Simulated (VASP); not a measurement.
The system is Rb4NCl.

```
Rb N Cl
1.0
     6.76877    0.00000    0.00000
     0.00000    6.76877    0.00000
     0.00000    0.00000    6.76877
Rb N Cl
4 1 1
Cartesian
  1.6922 1.6922 1.6922
  5.0766 5.0766 1.6922
  5.0766 1.6922 5.0766
  1.6922 5.0766 5.0766
  3.3844 3.3844 3.3844
  0.0000 0.0000 0.0000
```

Base run:

- Program: VASP 6.6.1
- Functional: PBE
- Potentials or basis: VASP PAW PBE potentials, release 64 (Rb_sv, N, Cl)
- Cutoff: 520 eV
- k mesh: 4 × 4 × 4
- Occupations: gaussian, width 0.1 eV
- Spin: no spin polarisation

Its results: pressure 0.8 GPa.

Question: The run is repeated on the same cell with these changes: spin from no spin polarisation to collinear spin, ferromagnetic start; further incar settings from ALGO = Normal; EDIFF = 1e-06; NBANDS = 33 to ALGO = Normal; EDIFF = 1e-06; NBANDS = 37. What comes out?

Answer: Pressure 1.0 GPa; net moment 0.76 μB per cell; site moments Rb -0.00; N +0.76; Cl -0.01 μB.

Of two timed runs behind this (PBE single point; inputs of 6 atoms), the shorter took 89 s of wall time and the longer 3.8 min, on one MPI rank of AMD EPYC 9R45 (Zen 5). Launch command: `mpirun -np 1 vasp_std > vasp.out`. The hosts were shared with other jobs, which can slow a run.
